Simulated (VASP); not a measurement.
Sc, 1 atom in the cell. It takes space group Im-3m (No. 229, cubic). The conventional cell has a = 3.725 Å, b = 3.725 Å, c = 3.725 Å, α = 90.00°, β = 90.00°, γ = 90.00°. Sc (site symmetry m-3m) has 14 Sc at 3.23 to 3.73 Å within 4.2 Å. This isn't the form of Sc at room conditions, which is hcp.

| Item | Value |
| --- | --- |
| Program | VASP 6.6.1 |
| Task | single point |
| Functional | PBE |
| Potentials or basis | VASP PAW PBE potentials, release 64 (Sc_sv) |
| Cutoff | 520 eV |
| k mesh | 14 × 14 × 14 |
| Occupations | fermi-dirac, width 0.05 eV |
| Spin | collinear spin |
| Starting moments | [1.0] μB |
| Dipole correction | no |
| Further INCAR settings | ALGO = Normal; EDIFF = 1e-07; NBANDS = 16 |

Potentials or basis: VASP PAW PBE potentials, release 64 (Sc_sv).

Command:

```sh
$ cat potpaw_PBE.64/Sc_sv/POTCAR > POTCAR
$ mpirun -np 1 vasp_std > vasp.out
```

Hardware: 1 thread of Intel Xeon 8259CL, with other jobs on the host.

Question: Estimate the wall time of this run.

Answer: Run time: 2.5 min on 1 thread of Intel Xeon 8259CL (shared host), peak memory 0.19 GiB. Counts: scf iterations 19, k points 104.
